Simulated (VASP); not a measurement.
# Fe in VASP: further runs

Fe is run at these levels: PBE; tasks: electric field gradients.

All numbers are computed with VASP 6.6.1; they aren't measurements. Logs are shortened: lines on timing, memory, paths and dates and some standing lists are left out, and cuts for length are marked.

### 1 The cell of the first run

Symmetry: Pm-3m, No. 221, cubic system. Conventional cell: a = 2.368 Å, b = 2.368 Å, c = 2.368 Å, α = 90.00°, β = 90.00°, γ = 90.00°. Within 3.1 Å of Fe (site symmetry m-3m) lie 6 Fe at 2.37 Å.

This isn't the form of Fe at room conditions, which is bcc.

### 2 Electric field gradients, PBE, collinear spin, ferromagnetic start

Input file INCAR:

```
SYSTEM = Fe
  ALGO = Normal
  EDIFF = 1E-8
  ENCUT = 520
  GGA = PE
  ISIF = 2
  ISMEAR = -1
  ISPIN = 2
  LASPH = .True.
  LCHARG = .False.
  LEFG = .True.
  LMAXMIX = 4
  LORBIT = 11
  LREAL = .False.
  LWAVE = .False.
  MAGMOM = 3
  NBANDS = 14
  NELM = 150
  PREC = Accurate
  SIGMA = 0.03
```

Input file KPOINTS:

```
k-points
0
Gamma
  14 14 14
  0 0 0
```

Input file POSCAR:

```
Fe
1.0
    2.3678415350      0.0000000000      0.0000000000
    0.0000000000      2.3678415350      0.0000000000
    0.0000000000      0.0000000000      2.3678415350
Fe
1
Direct
    0.0000000000      0.0000000000      0.0000000000
```

Potentials or basis: VASP PAW PBE potentials, release 64 (Fe).

Command:

```sh
$ cat potpaw_PBE.64/Fe/POTCAR > POTCAR
$ mpirun -np 1 vasp_std > vasp.out
```

OUTCAR:

```text
SYSTEM = Fe
   EDIFF = 1E-8
   ENCUT = 520
   GGA = PE
   ISIF = 2
   ISMEAR = -1
   ISPIN = 2
   LASPH = .True.
   LORBIT = 11
   LREAL = .False.
   NELM = 150
   PREC = Accurate

 ion  position               nearest neighbor table
   1  0.000  0.000  0.000-

  LATTYP: Found a simple cubic cell.
 ALAT       =     2.3678415350

  Lattice vectors:

 A1 = (   2.3678415350,   0.0000000000,   0.0000000000)
 A2 = (   0.0000000000,   2.3678415350,   0.0000000000)
 A3 = (   0.0000000000,   0.0000000000,   2.3678415350)

Analysis of symmetry for initial positions (statically):
=====================================================================
 Subroutine PRICEL returns:
 Original cell was already a primitive cell.

 Routine SETGRP: Setting up the symmetry group for a
 simple cubic supercell.

 Subroutine GETGRP returns: Found 48 space group operations
 (whereof 48 operations were pure point group operations)
 out of a pool of 48 trial point group operations.

The static configuration has the point symmetry O_h .

Analysis of symmetry for dynamics (positions and initial velocities):
=====================================================================
 Subroutine PRICEL returns:
 Original cell was already a primitive cell.

 Routine SETGRP: Setting up the symmetry group for a
 simple cubic supercell.

 Subroutine GETGRP returns: Found 48 space group operations
 (whereof 48 operations were pure point group operations)
 out of a pool of 48 trial point group operations.

The dynamic configuration has the point symmetry O_h .

Analysis of structural, dynamic, and magnetic symmetry:
=====================================================================
 Subroutine PRICEL returns:
 Original cell was already a primitive cell.

 Routine SETGRP: Setting up the symmetry group for a
 simple cubic supercell.

 Subroutine GETGRP returns: Found 48 space group operations
 (whereof 48 operations were pure point group operations)
 out of a pool of 48 trial point group operations.

The overall configuration has the point symmetry O_h .

 Subroutine INISYM returns: Found 48 space group operations
 (whereof 48 operations are pure point group operations),
 and found     1 'primitive' translations

----------------------------------------------------------------------------------------

                                     Primitive cell

  volume of cell :      13.2757

  direct lattice vectors                    reciprocal lattice vectors
     2.367841535  0.000000000  0.000000000     0.422325559  0.000000000  0.000000000
     0.000000000  2.367841535  0.000000000     0.000000000  0.422325559  0.000000000
     0.000000000  0.000000000  2.367841535     0.000000000  0.000000000  0.422325559

  length of vectors
     2.367841535  2.367841535  2.367841535     0.422325559  0.422325559  0.422325559

  position of ions in fractional coordinates (direct lattice)
     0.000000000  0.000000000  0.000000000

  ion indices of the primitive-cell ions
   primitive index   ion index
                 1           1

----------------------------------------------------------------------------------------

 KPOINTS: k-points

Automatic generation of k-mesh.
 Grid dimensions read from file:
 generate k-points for:   14   14   14

 Generating k-lattice:

  Cartesian coordinates                     Fractional coordinates (reciprocal lattice)
     0.030166111  0.000000000  0.000000000     0.071428571  0.000000000  0.000000000
     0.000000000  0.030166111  0.000000000     0.000000000  0.071428571  0.000000000
     0.000000000  0.000000000  0.030166111     0.000000000  0.000000000  0.071428571

  Length of vectors
     0.030166111  0.030166111  0.030166111

  Shift w.r.t. Gamma in fractional coordinates (k-lattice)
     0.000000000  0.000000000  0.000000000

[... 62 lines left out ...]
   NUPDOWN=      -1.0000    fix difference up-down
   EMIN   =  10.00;   EMAX   =-10.00  energy-range for DOS
   EFERMI =   0.00;   METHOD = LEGACY
   ISMEAR =    -1;   SIGMA  =   0.03  broadening in eV -4-tet -1-fermi 0-gaus
   EFERMI_NEDOS =   21; number of points for ismear=-14 and -15
   IALGO  =     38    algorithm
   IMIX   =      4    mixing-type and parameters
     AMIX     =   0.40;   BMIX     =  1.00
     AMIX_MAG =   1.60;   BMIX_MAG =  1.00
  volume/ion in A,a.u.               =      13.28        89.59
  Fermi-wavevector in a.u.,A,eV,Ry     =   1.382777  2.613070 26.015327  1.912073
  Thomas-Fermi vector in A             =   2.507437
   LORBIT       =     11    0 simple, 1 ext, 2 COOP (PROOUT), +10 PAW based schemes
   GGA     = PE    functional components
   LHFCALC =     F    Hartree Fock is set to
   AEXX    =    0.0000 exact exchange contribution
   IVDW    =     0    specifies the selected vdW correction
   LEPSILON=     F    determine dielectric tensor
   LRPA    =     F    only Hartree local field effects (RPA)
 spin polarized calculation
  energy-cutoff  :      520.00
  volume of cell :       13.28
 maximum number of plane-waves:       370
 NGX is ok and might be reduce to    18
   NGX =  9   NGY =  9   NGZ =  9

 number of electron       8.0000006 magnetization       2.4508146

 Free energy of the ion-electron system (eV)
  ---------------------------------------------------
  ext. energy  EPLUGINS =         0.00000000
  ---------------------------------------------------
  free energy    TOTEN  =        -7.48659856 eV

  energy without entropy =       -7.48444909  energy(sigma->0) =       -7.48552382

 E-fermi :   4.7073     XC(G=0): -12.1547

 val. band max:        4.6450955074   @ k =   0.3571   0.3571   0.2143
 cond. band min:       4.7157973984   @ k =   0.3571   0.2857   0.1429
 fundamental gap:      0.0707018910
 Fermi energy:         4.7072543217

 spin component 1

 k-point     1 :       0.0000    0.0000    0.0000
  band No.  band energies     occupation
      1      -3.1501      1.00000
      2       0.7299      1.00000
      3       0.7299      1.00000
      4       4.0973      1.00000
      5       4.0973      1.00000
      6       4.0973      1.00000
      7      23.3591      0.00000
      8      23.3591      0.00000
      9      23.3591      0.00000
     10      27.2055      0.00000
     11      27.2055      0.00000
     12      31.6376      0.00000
     13      44.0400      0.00000
     14      44.0400      0.00000
[... 379 lines left out ...]
      3       2.3608      1.00000
      4       3.1788      1.00000
      5       3.7382      1.00000
      6       4.1831      1.00000
      7      12.0572      0.00000
      8      19.6965      0.00000
      9      26.7422      0.00000
     10      29.4495      0.00000
     11      29.6753      0.00000
     12      36.6159      0.00000
     13      37.1563      0.00000
     14      40.4329      0.00000

 [... further k-points ...]

 spin component 2

 k-point     1 :       0.0000    0.0000    0.0000
  band No.  band energies     occupation
      1      -2.8443      1.00000
      2       2.3202      1.00000
      3       2.3206      1.00000
      4       7.1547      0.00000
      5       7.1548      0.00000
      6       7.1553      0.00000
      7      23.9855      0.00000
      8      23.9855      0.00000
      9      23.9855      0.00000
     10      27.6889      0.00000
     11      27.6890      0.00000
     12      31.5125      0.00000
     13      44.4795      0.00000
     14      44.4795      0.00000
[... 379 lines left out ...]
      3       4.0378      1.00000
      4       6.0621      0.00000
      5       6.0717      0.00000
      6       6.7280      0.00000
      7      13.0074      0.00000
      8      20.3692      0.00000
      9      27.4028      0.00000
     10      29.7605      0.00000
     11      30.2295      0.00000
     12      36.9599      0.00000
     13      37.8996      0.00000
     14      40.7327      0.00000

 [... further k-points ...]

------------------------ aborting loop because EDIFF is reached ----------------------------------------

  FORCE on cell =-STRESS in cart. coord.  units (eV):
  Direction    XX          YY          ZZ          XY          YZ          ZX
  --------------------------------------------------------------------------------------
  -------------------------------------------------------------------------------------
  Total        0.0404599      0.0404599      0.0404599      0.0000000     -0.0000000      0.0000000
  in kB        4.8828940      4.8828940      4.8828940      0.0000000     -0.0000000      0.0000000
  external PRESSURE =       4.8828940 kB  Pullay stress =       0.0000000 kB

 VOLUME and BASIS-vectors are now :
 -----------------------------------------------------------------------------
  energy-cutoff  :      520.00
  volume of cell :       13.28
      direct lattice vectors                 reciprocal lattice vectors
     2.367841535  0.000000000  0.000000000     0.422325559  0.000000000  0.000000000
     0.000000000  2.367841535  0.000000000     0.000000000  0.422325559  0.000000000
     0.000000000  0.000000000  2.367841535     0.000000000  0.000000000  0.422325559

 POSITION                                       TOTAL-FORCE (eV/Angst)
 -----------------------------------------------------------------------------------
      0.00000      0.00000      0.00000         0.000000      0.000000      0.000000
 -----------------------------------------------------------------------------------
    total drift:                                0.000000      0.000000     -0.000000

  FREE ENERGIE OF THE ION-ELECTRON SYSTEM (eV)
  ---------------------------------------------------
  free  energy   TOTEN  =        -7.4865985591 eV

  energy  without entropy=       -7.4844490880  energy(sigma->0) =       -7.48552382

 Electric field gradients (V/A^2)
---------------------------------------------------------------------
 ion       V_xx      V_yy      V_zz      V_xy      V_xz      V_yz
---------------------------------------------------------------------
   1       0.000    -0.000     0.000    -0.000     0.000    -0.000
---------------------------------------------------------------------

 Electric field gradients after diagonalization (V/A^2)
 (convention: |V_zz| > |V_xx| > |V_yy|)
----------------------------------------------------------------------
 ion       V_xx      V_yy      V_zz     asymmetry (V_yy - V_xx)/ V_zz
----------------------------------------------------------------------
   1       0.000    -0.000     0.000      -0.291
----------------------------------------------------------------------

           NMR quadrupolar parameters

 Cq : quadrupolar parameter    Cq=e*Q*V_zz/h
 eta: asymmetry parameters     (V_yy - V_xx)/ V_zz
 Q  : nuclear electric quadrupole moment in mb (millibarn)
----------------------------------------------------------------------
 ion       Cq(MHz)       eta       Q (mb)
----------------------------------------------------------------------
   1       0.000      -0.291       1.000
----------------------------------------------------------------------

 total charge

# of ion       s       p       d       tot
------------------------------------------
    1        0.495   0.409   6.273   7.178

 magnetization (x)

# of ion       s       p       d       tot
------------------------------------------
    1        0.002  -0.005   2.441   2.438
```

It took 32 s on 1 thread of AMD EPYC 7R13 (Zen 3), shared host; peak memory 0.11 GiB.

What came out:

```yaml
Free_energy: -7.4866 eV
Pressure: 0.5 GPa
Net_moment: 2.45 μB per cell
Site_moments: Fe +2.44 μB
Largest_electric_field_gradient_by_atom: under 0.05 V/Å² on every atom
Valence_electrons_inside_the_program's_atomic_spheres: Fe 7.18
```

Levels at points of the mesh, in eV from the Fermi level:
Spin up:
```
           k point  band 1  band 2  band 3  band 4  band 5  band 6  band 7  band 8  band 9  band 10
(0.00, 0.00, 0.00)   -7.86   -3.98   -3.98   -0.61   -0.61   -0.61   18.65   18.65   18.65    22.50
(0.50, 0.00, 0.00)   -4.08   -3.48   -1.82   -1.82   -1.17   -0.50    4.12   22.72   25.59    26.05
(0.50, 0.50, 0.00)   -4.96   -3.02   -1.58   -1.58    0.72    4.99    4.99   10.95   11.85    29.59
(0.50, 0.50, 0.50)   -3.96   -3.96   -3.96    0.79    0.79   11.68   11.68   11.68   12.65    16.44
```
Spin down:
```
           k point  band 1  band 2  band 3  band 4  band 5  band 6
(0.00, 0.00, 0.00)   -7.55   -2.39   -2.39    2.45    2.45    2.45
(0.50, 0.00, 0.00)   -3.02   -1.80   -1.03    1.00    1.00    2.57
(0.50, 0.50, 0.00)   -3.10   -1.41    1.31    1.31    2.80    5.38
(0.50, 0.50, 0.50)   -1.70   -1.70   -1.70    2.88    2.88   12.26
```

### 3 Electric field gradients, PBE, collinear spin, ferromagnetic start

Input file INCAR:

```
PREC     = Accurate       # precision mode
ENCUT    = 520            # plane-wave cutoff, eV
EDIFF    = 1E-8           # SCF threshold, eV
ISMEAR   = -1             # smearing method
SIGMA    = 0.03           # smearing width, eV
LREAL    = False          # projectors in reciprocal space
LASPH    = True           # aspherical terms in the spheres
NELM     = 150            # most SCF steps
ALGO     = Normal         # electronic algorithm
ISIF     = 2              # what is computed and relaxed
LWAVE    = False          # write WAVECAR
LCHARG   = False          # write CHGCAR
ISPIN    = 2              # spin polarisation
MAGMOM   = 3              # initial moments
LORBIT   = 11             # projections on sites
LMAXMIX  = 4              # l up to which the mixer works
GGA      = PE             # functional
LEFG     = True         
NBANDS   = 14             # bands
```

Input file KPOINTS:

```
Automatic mesh
0
Gamma
  25 25 25
```

POSCAR is that of step 2.

Potentials or basis: VASP PAW PBE potentials, release 64 (Fe).

Command:

```sh
$ cat potpaw_PBE.64/Fe/POTCAR > POTCAR
$ mpirun -np 1 vasp_std > vasp.out
```

OUTCAR:

```text
PREC = Accurate
   ENCUT = 520
   EDIFF = 1E-8
   ISMEAR = -1
   LREAL = False
   LASPH = True
   NELM = 150
   ISIF = 2
   ISPIN = 2
   LORBIT = 11
   GGA = PE

 ion  position               nearest neighbor table
   1  0.000  0.000  0.000-

  LATTYP: Found a simple cubic cell.
 ALAT       =     2.3678415350

  Lattice vectors:

 A1 = (   2.3678415350,   0.0000000000,   0.0000000000)
 A2 = (   0.0000000000,   2.3678415350,   0.0000000000)
 A3 = (   0.0000000000,   0.0000000000,   2.3678415350)

Analysis of symmetry for initial positions (statically):
[... 1047 lines left out ...]
 Electric field gradients (V/A^2)
---------------------------------------------------------------------
 ion       V_xx      V_yy      V_zz      V_xy      V_xz      V_yz
---------------------------------------------------------------------
   1      -0.000    -0.000    -0.000     0.000     0.000     0.000
---------------------------------------------------------------------

 Electric field gradients after diagonalization (V/A^2)
 (convention: |V_zz| > |V_xx| > |V_yy|)
----------------------------------------------------------------------
 ion       V_xx      V_yy      V_zz     asymmetry (V_yy - V_xx)/ V_zz
----------------------------------------------------------------------
   1      -0.000    -0.000    -0.000      -0.044
----------------------------------------------------------------------

           NMR quadrupolar parameters

 Cq : quadrupolar parameter    Cq=e*Q*V_zz/h
 eta: asymmetry parameters     (V_yy - V_xx)/ V_zz
 Q  : nuclear electric quadrupole moment in mb (millibarn)
----------------------------------------------------------------------
 ion       Cq(MHz)       eta       Q (mb)
----------------------------------------------------------------------
   1      -0.000      -0.044       1.000
----------------------------------------------------------------------

 total charge

# of ion       s       p       d       tot
------------------------------------------
    1        0.497   0.410   6.271   7.178

 magnetization (x)

# of ion       s       p       d       tot
------------------------------------------
    1        0.002  -0.009   2.396   2.390
```

OSZICAR:

```text
N       E                     dE             d eps       ncg     rms          rms(c)
DAV:   1     0.231059076669E+02    0.23106E+02   -0.37923E+03 27464   0.667E+02
DAV:   2    -0.700504607251E+01   -0.30111E+02   -0.27525E+02 27520   0.125E+02
DAV:   3    -0.802306126948E+01   -0.10180E+01   -0.10099E+01 30772   0.241E+01
DAV:   4    -0.802698341370E+01   -0.39221E-02   -0.39217E-02 29854   0.136E+00
DAV:   5    -0.802700671841E+01   -0.23305E-04   -0.23305E-04 31612   0.109E-01    0.920E+00
DAV:   6    -0.760059936108E+01    0.42641E+00   -0.84773E+00 31390   0.327E+01    0.563E+00
DAV:   7    -0.749557644108E+01    0.10502E+00   -0.73956E-01 30964   0.929E+00    0.315E+00
DAV:   8    -0.749327927576E+01    0.22972E-02   -0.59962E-03 28702   0.516E-01    0.141E+00
DAV:   9    -0.748840452519E+01    0.48748E-02   -0.52946E-03 32610   0.391E-01    0.249E-01
DAV:  10    -0.748852825754E+01   -0.12373E-03   -0.36643E-04 30382   0.112E-01    0.570E-02
DAV:  11    -0.748856411562E+01   -0.35858E-04   -0.10034E-04 31090   0.785E-02    0.314E-02
DAV:  12    -0.748856482378E+01   -0.70816E-06   -0.51406E-06 28648   0.215E-02    0.119E-02
DAV:  13    -0.748856623752E+01   -0.14137E-05   -0.13351E-06 29740   0.982E-03    0.656E-03
DAV:  14    -0.748856530372E+01    0.93381E-06   -0.31676E-07 30706   0.533E-03    0.131E-03
DAV:  15    -0.748856526175E+01    0.41965E-07   -0.70598E-09 21598   0.823E-04    0.220E-04
DAV:  16    -0.748856526712E+01   -0.53674E-08   -0.86467E-10 15188   0.221E-04
   1 F= -.74885653E+01 E0= -.74871277E+01  d E =-.287505E-02  mag=     2.4016
```

stdout:

```text
POSCAR found type information on POSCAR Fe
 POSCAR found :  1 types and       1 ions
 scaLAPACK will be used
 LDA part: xc-table for (Slater+PW92), standard interpolation
 POSCAR, INCAR and KPOINTS ok, starting setup
 FFT: planning ... GRIDC
 FFT: planning ... GRID_SOFT
 FFT: planning ... GRID
 WAVECAR not read
 entering main loop
ion   1
```

It took 1.9 min on 1 thread of AMD EPYC 7R13 (Zen 3), shared host; peak memory 0.2 GiB.

What came out:

```
Free energy                                           : -7.4886 eV
Pressure                                              : 0.0 GPa
Net moment                                            : 2.40 μB per cell
Site moments                                          : Fe +2.39 μB
Largest electric field gradient by atom               : under 0.05 V/Å² on every atom
Valence electrons inside the program's atomic spheres : Fe 7.18
```

(Part 1 of 2 ends here.)
